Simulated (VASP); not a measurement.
# N (P6_3/mmc) in VASP: notebook

The runs below take N through single point, with r2SCAN.

All numbers are computed with VASP 6.6.1; they aren't measurements. Logs are shortened: lines on timing, memory, paths and dates and some standing lists are left out, and cuts for length are marked.

**1. The cell of the first run**

It takes space group P6_3/mmc (No. 194, hexagonal). Conventional cell: a = 3.339 Å, b = 3.339 Å, c = 6.361 Å, α = 90.00°, β = 90.00°, γ = 120.00°. Within 4.4 Å of N (site symmetry -6m2) lie 12 N at 3.34 to 3.72 Å.

**2. Single point, r2SCAN, collinear spin, ferromagnetic start (strain -0.080 along x and y, +0.080 along z)**

Input file POSCAR:

```
N
1.0
    3.3386815177      0.0000000000      0.0000000000
   -1.6693407588      2.8913830094      0.0000000000
    0.0000000000      0.0000000000      6.3612000000
N
2
Direct
    0.3333333333      0.6666666667      0.2500000000
    0.6666666667      0.3333333333      0.7500000000
```

Input file INCAR.step1:

```
SYSTEM = N
ALGO = Normal ; EDIFF = 1E-4
ENCUT = 520 ; GGA = PE
ISMEAR = 0 ; ISPIN = 2
LASPH = .True. ; LCHARG = .False.
LREAL = .False. ; LWAVE = .True.
MAGMOM = 3.2 3.2 ; NBANDS = 16
NELM = 150 ; PREC = Accurate
SIGMA = 0.05
```

Input file INCAR.step2:

```
SYSTEM = N
ALGO = Normal ; EDIFF = 1E-6
ENCUT = 520 ; ISIF = 2
ISMEAR = 0 ; ISPIN = 2
ISTART = 1 ; LASPH = .True.
LCHARG = .False. ; LMIXTAU = .True.
LORBIT = 11 ; LREAL = .False.
LWAVE = .False. ; MAGMOM = 3.2 3.2
METAGGA = R2SCAN ; NBANDS = 16
NELM = 150 ; PREC = Accurate
SIGMA = 0.05
```

Input file KPOINTS:

```
k-points
0
Gamma
  6 6 4
  0 0 0
```

Potentials or basis: VASP PAW PBE potentials, release 64 (N).

Command:

```console
$ cat potpaw_PBE.64/N/POTCAR > POTCAR
$ cp INCAR.step1 INCAR
$ mpirun -np 1 vasp_std > vasp.out
$ cp INCAR.step2 INCAR
$ mpirun -np 1 vasp_std > vasp.out
```

OUTCAR:

```text
SYSTEM = N
   EDIFF = 1E-6
   ENCUT = 520
   ISIF = 2
   ISMEAR = 0
   ISPIN = 2
   ISTART = 1
   LASPH = .True.
   LORBIT = 11
   LREAL = .False.
   METAGGA = R2SCAN
   NELM = 150
   PREC = Accurate

 ion  position               nearest neighbor table
   1  0.333  0.667  0.250-
   2  0.667  0.333  0.750-

  LATTYP: Found a hexagonal cell.
 ALAT       =     3.3386815177
 C/A-ratio  =     1.9053030264

  Lattice vectors:

 A1 = (   3.3386815177,   0.0000000000,   0.0000000000)
 A2 = (  -1.6693407588,   2.8913830094,   0.0000000000)
 A3 = (   0.0000000000,   0.0000000000,   6.3612000000)

Analysis of symmetry for initial positions (statically):
=====================================================================
 Subroutine PRICEL returns:
 Original cell was already a primitive cell.

 Routine SETGRP: Setting up the symmetry group for a
 hexagonal supercell.

 Subroutine GETGRP returns: Found 24 space group operations
 (whereof 12 operations were pure point group operations)
 out of a pool of 24 trial point group operations.

The static configuration has the point symmetry D_3d.
 The point group associated with its full space group is D_6h.

Analysis of symmetry for dynamics (positions and initial velocities):
=====================================================================
 Subroutine PRICEL returns:
 Original cell was already a primitive cell.

 Routine SETGRP: Setting up the symmetry group for a
 hexagonal supercell.

 Subroutine GETGRP returns: Found 24 space group operations
 (whereof 12 operations were pure point group operations)
 out of a pool of 24 trial point group operations.

The dynamic configuration has the point symmetry D_3d.
 The point group associated with its full space group is D_6h.

Analysis of structural, dynamic, and magnetic symmetry:
=====================================================================
 Subroutine PRICEL returns:
 Original cell was already a primitive cell.

 Routine SETGRP: Setting up the symmetry group for a
 hexagonal supercell.

 Subroutine GETGRP returns: Found 24 space group operations
 (whereof 12 operations were pure point group operations)
 out of a pool of 24 trial point group operations.

The overall configuration has the point symmetry D_3d.
 The point group associated with its full space group is D_6h.

 Subroutine INISYM returns: Found 24 space group operations
 (whereof 12 operations are pure point group operations),
 and found     1 'primitive' translations

----------------------------------------------------------------------------------------

                                     Primitive cell

  volume of cell :      61.4073

  direct lattice vectors                    reciprocal lattice vectors
     3.338681518  0.000000000  0.000000000     0.299519434  0.172927626  0.000000000
    -1.669340759  2.891383009  0.000000000     0.000000000  0.345855252  0.000000000
     0.000000000  0.000000000  6.361200000     0.000000000  0.000000000  0.157203043

  length of vectors
     3.338681518  3.338681518  6.361200000     0.345855252  0.345855252  0.157203043

  position of ions in fractional coordinates (direct lattice)
     0.333333333  0.666666667  0.250000000
     0.666666667  0.333333333  0.750000000

  ion indices of the primitive-cell ions
   primitive index   ion index
                 1           1
                 2           2

----------------------------------------------------------------------------------------

 KPOINTS: k-points

Automatic generation of k-mesh.
 Grid dimensions read from file:
 generate k-points for:    6    6    4

 Generating k-lattice:

  Cartesian coordinates                     Fractional coordinates (reciprocal lattice)
     0.049919906  0.028821271  0.000000000     0.166666667  0.000000000  0.000000000
     0.000000000  0.057642542  0.000000000     0.000000000  0.166666667  0.000000000
     0.000000000  0.000000000  0.039300761     0.000000000  0.000000000  0.250000000

  Length of vectors
     0.057642542  0.057642542  0.039300761

  Shift w.r.t. Gamma in fractional coordinates (k-lattice)
     0.000000000  0.000000000  0.000000000

 Subroutine IBZKPT returns following result:
 ===========================================

 Found     21 irreducible k-points:

 Following reciprocal coordinates:
            Coordinates               Weight
  0.000000  0.000000  0.000000      1.000000
  0.166667  0.000000  0.000000      6.000000
  0.333333  0.000000  0.000000      6.000000
  0.500000  0.000000  0.000000      3.000000
  0.166667  0.166667  0.000000      6.000000
  0.333333  0.166667  0.000000     12.000000
[... 13 lines left out ...]
  0.333333  0.166667  0.500000     12.000000
  0.333333  0.333333  0.500000      2.000000
   k-points           NKPTS =     21   k-points in BZ     NKDIM =     21   number of bands    NBANDS=     16
   number of dos      NEDOS =    301   number of ions     NIONS =      2
   total plane-waves  NPLWV =  37632
[... 87 lines left out ...]
      1     -19.0063      1.00000
      2     -18.8128      1.00000
      3      -6.9188      1.00000
      4      -5.9984      1.00000
      5      -5.9297      1.00000
      6      -5.9059      1.00000
[... 8 lines left out ...]
     15      13.9414      0.00000
     16      15.3107      0.00000

 k-point     3 :       0.3333    0.0000    0.0000
  band No.  band energies     occupation
      1     -18.7914      1.00000
      2     -18.6655      1.00000
      3      -6.7474      1.00000
      4      -6.6051      1.00000
      5      -6.5706      1.00000
      6      -5.9273      1.00000
[... 8 lines left out ...]
     15      14.8699      0.00000
     16      14.8746      0.00000
[... 305 lines left out ...]
 k-point    20 :       0.3333    0.1667    0.5000
  band No.  band energies     occupation
      1     -18.6344      1.00000
      2     -18.6344      1.00000
      3      -6.9009      1.00000
      4      -6.9009      1.00000
      5      -6.1715      1.00000
      6      -6.1715      1.00000
[... 8 lines left out ...]
     15      13.3719      0.00000
     16      13.3719      0.00000

 k-point    21 :       0.3333    0.3333    0.5000
  band No.  band energies     occupation
      1     -18.5867      1.00000
      2     -18.5867      1.00000
      3      -6.6821      1.00000
      4      -6.6821      1.00000
      5      -6.5735      1.00000
      6      -6.5735      1.00000
[... 8 lines left out ...]
     15      13.3333      0.00000
     16      13.3333      0.00000
 Fermi energy:        -5.2428416459

 spin component 2

 k-point     1 :       0.0000    0.0000    0.0000
  band No.  band energies     occupation
      1     -13.1872      1.00000
      2     -12.7938      1.00000
      3      -2.0766      0.00000
      4       0.1401      0.00000
      5       0.6261      0.00000
      6       0.6261      0.00000
[... 8 lines left out ...]
     15      18.4010      0.00000
     16      18.8955      0.00000

 k-point     2 :       0.1667    0.0000    0.0000
  band No.  band energies     occupation
      1     -13.0306      1.00000
      2     -12.6784      1.00000
      3      -1.8145      0.00000
      4      -0.1148      0.00000
      5       0.0225      0.00000
      6       0.1584      0.00000
[... 8 lines left out ...]
     15      16.3753      0.00000
     16      18.0064      0.00000

 k-point     3 :       0.3333    0.0000    0.0000
  band No.  band energies     occupation
      1     -12.6780      1.00000
      2     -12.4458      1.00000
      3      -1.3839      0.00000
      4      -1.1624      0.00000
      5      -1.0839      0.00000
      6       0.1127      0.00000
[... 8 lines left out ...]
     15      17.2886      0.00000
     16      17.6898      0.00000
[... 305 lines left out ...]
 k-point    20 :       0.3333    0.1667    0.5000
  band No.  band energies     occupation
      1     -12.4059      1.00000
      2     -12.4059      1.00000
      3      -1.6198      0.00000
      4      -1.6198      0.00000
      5      -0.3582      0.00000
      6      -0.3582      0.00000
[... 8 lines left out ...]
     15      16.0047      0.00000
     16      16.0047      0.00000

 k-point    21 :       0.3333    0.3333    0.5000
  band No.  band energies     occupation
      1     -12.3252      1.00000
      2     -12.3252      1.00000
      3      -1.2616      0.00000
      4      -1.2616      0.00000
      5      -1.0631      0.00000
      6      -1.0631      0.00000
[... 8 lines left out ...]
     15      16.0347      0.00000
     16      16.0347      0.00000

------------------------ aborting loop because EDIFF is reached ----------------------------------------

  FORCE on cell =-STRESS in cart. coord.  units (eV):
  Direction    XX          YY          ZZ          XY          YZ          ZX
  --------------------------------------------------------------------------------------
  -------------------------------------------------------------------------------------
  Total        0.3263827      0.3263827     -0.0026777      0.0000000      0.0000000      0.0000000
  in kB        8.5156554      8.5156554     -0.0698637      0.0000000      0.0000000      0.0000000
  external PRESSURE =       5.6538157 kB  Pullay stress =       0.0000000 kB

 VOLUME and BASIS-vectors are now :
 -----------------------------------------------------------------------------
  energy-cutoff  :      520.00
  volume of cell :       61.41
      direct lattice vectors                 reciprocal lattice vectors
     3.338681518  0.000000000  0.000000000     0.299519434  0.172927626  0.000000000
    -1.669340759  2.891383009  0.000000000     0.000000000  0.345855252  0.000000000
     0.000000000  0.000000000  6.361200000     0.000000000  0.000000000  0.157203043

 POSITION                                       TOTAL-FORCE (eV/Angst)
 -----------------------------------------------------------------------------------
     -0.00000      1.92759      1.59030        -0.000000     -0.000000      0.000000
      1.66934      0.96379      4.77090         0.000000      0.000000      0.000000
 -----------------------------------------------------------------------------------
    total drift:                               -0.000000      0.000000     -0.000000

  FREE ENERGIE OF THE ION-ELECTRON SYSTEM (eV)
  ---------------------------------------------------
  free  energy   TOTEN  =        -8.8418238002 eV

  energy  without entropy=       -8.8418238002  energy(sigma->0) =       -8.84182380

 total charge

# of ion       s       p       d       tot
------------------------------------------
    1        1.359   1.942   0.000   3.301
    2        1.359   1.942   0.000   3.301
--------------------------------------------------
tot          2.717   3.885   0.000   6.602

 magnetization (x)

# of ion       s       p       d       tot
------------------------------------------
    1        0.052   1.942   0.000   1.994
    2        0.052   1.942   0.000   1.994
--------------------------------------------------
tot          0.104   3.884   0.000   3.988
```

Run time: 92 s. Hardware: 1 thread of Intel Xeon Platinum 8488C (Sapphire Rapids), shared host; peak memory 0.22 GiB.

What came out:

| Property | Result |
| --- | --- |
| Free energy | -8.8418 eV |
| Pressure | 0.6 GPa |
| Band gap on the k mesh | 3.47 eV |
| Net moment | 6.00 μB per cell |
| Site moments | N +1.99 μB |
| Valence electrons inside the program's atomic spheres | N 3.30 |

Levels at points of the mesh, in eV from the valence-band top:
Spin up:
```
           k point  band 5  band 6  band 7  band 8  band 9  band 10  band 11  band 12
(0.00, 0.00, 0.00)   -0.06   -0.06    0.00    0.00    8.33    11.84    12.49    18.22
(0.50, 0.00, 0.00)   -0.78   -0.46   -0.39   -0.25   12.56    12.57    12.79    14.83
(0.00, 0.00, 0.50)   -0.03   -0.03   -0.03   -0.03    9.57     9.57    15.26    15.26
(0.50, 0.00, 0.50)   -0.54   -0.54   -0.32   -0.32   12.28    12.28    13.77    13.77
```
Spin down:
```csv
k point,band 1,band 2,band 3,band 4,band 5
"(0.00, 0.00, 0.00)",-7.64,-7.25,3.47,5.68,6.17
"(0.50, 0.00, 0.00)",-6.92,-6.80,3.60,3.96,4.89
"(0.00, 0.00, 0.50)",-7.45,-7.45,4.43,4.43,6.22
"(0.50, 0.00, 0.50)",-6.86,-6.86,3.65,3.65,5.37
```

Caveat: the cell differs from its parent crystal (strain -0.080 along x and y, +0.080 along z); the nearest neighbours stand farther apart than a usual bond; the PAW data sets were made with another functional, which shifts forces and pressure a little.

**3. Single point, r2SCAN, collinear spin, ferromagnetic start (strain +0.000 along x and y, -0.080 along z)**

Input file POSCAR:

```
N
1.0
    3.6290016496      0.0000000000      0.0000000000
   -1.8145008248      3.1428076190      0.0000000000
    0.0000000000      0.0000000000      5.4188000000
N
2
Direct
    0.3333333333      0.6666666667      0.2500000000
    0.6666666667      0.3333333333      0.7500000000
```

Input file INCAR.step1:

```
  ALGO = Normal
  EDIFF = 1E-4
  ENCUT = 520
  GGA = PE
  ISMEAR = 0
  ISPIN = 2
  LASPH = T
  LCHARG = F
  LREAL = F
  LWAVE = T
  MAGMOM = 3.2 3.2
  NBANDS = 16
  NELM = 150
  PREC = Accurate
  SIGMA = 0.05
```

Input file INCAR.step2:

```
  ALGO = Normal
  EDIFF = 1E-6
  ENCUT = 520
  ISIF = 2
  ISMEAR = 0
  ISPIN = 2
  ISTART = 1
  LASPH = T
  LCHARG = F
  LMIXTAU = T
  LORBIT = 11
  LREAL = F
  LWAVE = F
  MAGMOM = 3.2 3.2
  METAGGA = R2SCAN
  NBANDS = 16
  NELM = 150
  PREC = Accurate
  SIGMA = 0.05
```

Input file KPOINTS:

```
k-points
0
Gamma
  6 6 4
```

Potentials or basis: VASP PAW PBE potentials, release 64 (N).

Command:

```console
$ cat potpaw_PBE.64/N/POTCAR > POTCAR
$ cp INCAR.step1 INCAR
$ mpirun -np 1 vasp_std > vasp.out
$ cp INCAR.step2 INCAR
$ mpirun -np 1 vasp_std > vasp.out
```

Wall time 80 s (1 thread of Intel Xeon Platinum 8488C (Sapphire Rapids), shared host); peak memory 0.2 GiB.

Results (log left out):

```yaml
Free_energy: -8.8551 eV
Pressure: 0.4 GPa
Band_gap_on_the_k_mesh: 3.63 eV
Net_moment: 6.00 μB per cell
Site_moments: N +1.99 μB
Valence_electrons_inside_the_program's_atomic_spheres: N 3.30
```

Stress tensor (GPa, compression positive):
```
0.31 0.00 0.00
0.00 0.31 0.00
0.00 0.00 0.70
```

Levels at points of the mesh, in eV from the valence-band top:
Spin up:
| k point | band 4 | band 5 | band 6 | band 7 | band 8 | band 9 | band 10 | band 11 | band 12 | band 13 |
| --- | --- | --- | --- | --- | --- | --- | --- | --- | --- | --- |
| (0.00, 0.00, 0.00) | -0.36 | -0.36 | -0.15 | -0.15 | 0.00 | 8.37 | 12.39 | 13.46 | 18.70 | 18.70 |
| (0.50, 0.00, 0.00) | -0.96 | -0.85 | -0.64 | -0.39 | -0.24 | 11.87 | 12.26 | 13.60 | 14.23 | 16.25 |
| (0.00, 0.00, 0.50) | -0.81 | -0.26 | -0.26 | -0.26 | -0.26 | 9.91 | 9.91 | 16.82 | 16.82 | 18.99 |
| (0.50, 0.00, 0.50) | -1.42 | -0.44 | -0.44 | -0.33 | -0.33 | 12.20 | 12.20 | 13.59 | 13.59 | 17.00 |
Spin down:
```csv
k point,band 1,band 2,band 3,band 4,band 5,band 6,band 7
"(0.00, 0.00, 0.00)",-7.58,-6.83,3.63,5.69,5.69,6.02,6.02
"(0.50, 0.00, 0.00)",-7.01,-6.78,3.83,4.53,4.79,5.19,5.56
"(0.00, 0.00, 0.50)",-7.23,-7.23,4.77,4.77,5.85,5.85,5.85
"(0.50, 0.00, 0.50)",-6.90,-6.90,3.75,3.75,5.52,5.52,5.69
```

Caveat: the cell differs from its parent crystal (strain +0.000 along x and y, -0.080 along z); the nearest neighbours stand farther apart than a usual bond; the PAW data sets were made with another functional, which shifts forces and pressure a little. A k mesh can miss the band edges.

**4. Single point, r2SCAN, collinear spin, ferromagnetic start (strain -0.040 along x and y, +0.000 along z)**

Input file POSCAR:

```
N
1.0
    3.4838415837      0.0000000000      0.0000000000
   -1.7419207918      3.0170953142      0.0000000000
    0.0000000000      0.0000000000      5.8900000000
N
2
Direct
    0.3333333333      0.6666666667      0.2500000000
    0.6666666667      0.3333333333      0.7500000000
```

Input file INCAR.step1:

```
SYSTEM = N
  ALGO = Normal
  EDIFF = 1E-4
  ENCUT = 520
  GGA = PE
  ISMEAR = 0
  ISPIN = 2
  LASPH = .True.
  LCHARG = .False.
  LREAL = .False.
  LWAVE = .True.
  MAGMOM = 3.2 3.2
  NBANDS = 16
  NELM = 150
  PREC = Accurate
  SIGMA = 0.05
```

Input file INCAR.step2:

```
SYSTEM = N
  ALGO = Normal
  EDIFF = 1E-6
  ENCUT = 520
  ISIF = 2
  ISMEAR = 0
  ISPIN = 2
  ISTART = 1
  LASPH = .True.
  LCHARG = .False.
  LMIXTAU = .True.
  LORBIT = 11
  LREAL = .False.
  LWAVE = .False.
  MAGMOM = 3.2 3.2
  METAGGA = R2SCAN
  NBANDS = 16
  NELM = 150
  PREC = Accurate
  SIGMA = 0.05
```

Input file KPOINTS:

```
k-points
0
Gamma
  6 6 4
  0 0 0
```

Command:

```console
$ cat potpaw_PBE.64/N/POTCAR > POTCAR
$ cp INCAR.step1 INCAR
$ mpirun -np 1 vasp_std > vasp.out
$ cp INCAR.step2 INCAR
$ mpirun -np 1 vasp_std > vasp.out
```

Wall time 94 s (1 thread of Intel Xeon Platinum 8488C (Sapphire Rapids), shared host); peak memory 0.22 GiB.

It converged, with:

```yaml
Free_energy: -8.8595 eV
Pressure: 0.4 GPa
Band_gap_on_the_k_mesh: 3.64 eV
Net_moment: 6.00 μB per cell
Site_moments: N +1.99 μB
Valence_electrons_inside_the_program's_atomic_spheres: N 3.30
```

Stress tensor (GPa, compression positive):
```
0.46 0.00 0.00
0.00 0.46 0.00
0.00 0.00 0.29
```

Levels at points of the mesh, in eV from the valence-band top:
Spin up:
```tsv
k point	band 5	band 6	band 7	band 8	band 9	band 10	band 11	band 12
(0.00, 0.00, 0.00)	-0.12	-0.07	0.00	0.00	8.45	12.49	12.66	19.53
(0.50, 0.00, 0.00)	-0.72	-0.41	-0.32	-0.16	12.31	12.49	13.20	14.69
(0.00, 0.00, 0.50)	-0.06	-0.06	-0.06	-0.06	9.83	9.83	16.00	16.00
(0.50, 0.00, 0.50)	-0.36	-0.36	-0.29	-0.29	12.32	12.32	13.74	13.74
```
Spin down:
| k point | band 1 | band 2 | band 3 | band 4 | band 5 | band 6 | band 7 |
| --- | --- | --- | --- | --- | --- | --- | --- |
| (0.00, 0.00, 0.00) | -7.49 | -6.94 | 3.64 | 6.02 | 6.02 | 6.10 | 6.21 |
| (0.50, 0.00, 0.00) | -6.87 | -6.70 | 3.84 | 4.35 | 4.92 | 5.51 | 5.62 |
| (0.00, 0.00, 0.50) | -7.22 | -7.22 | 4.71 | 4.71 | 6.12 | 6.12 | 6.12 |
| (0.50, 0.00, 0.50) | -6.78 | -6.78 | 3.84 | 3.84 | 5.60 | 5.60 | 5.72 |

Caveat: the cell differs from its parent crystal (strain -0.040 along x and y, +0.000 along z); the nearest neighbours stand farther apart than a usual bond; the PAW data sets were made with another functional, which shifts forces and pressure a little.

**5. Overview**

| cell | gap on the mesh (eV) | pressure (GPa) | moment (μB) |
| --- | --- | --- | --- |
| a = 3.339, b = 3.339, c = 6.361 Å, angles 90.0, 90.0, 120.0°, 2 atoms | 3.47 | 0.6 | 6.00 |
| a = 3.629, b = 3.629, c = 5.419 Å, angles 90.0, 90.0, 120.0°, 2 atoms | 3.63 | 0.4 | 6.00 |
| a = 3.484, b = 3.484, c = 5.890 Å, angles 90.0, 90.0, 120.0°, 2 atoms | 3.64 | 0.4 | 6.00 |

Alike in all rows: task single point; level r2SCAN; potentials or basis VASP PAW PBE potentials, release 64 (N); spin collinear, ferromagnetic start; k mesh 6 × 6 × 4; cutoff (eV) 520; smearing gaussian 0.05 eV.

Caveats: the nearest neighbours stand farther apart than a usual bond; the PAW data sets were made with another functional, which shifts forces and pressure a little.

Total energies depend on the potentials used, so only differences within one code and one set of settings carry meaning.
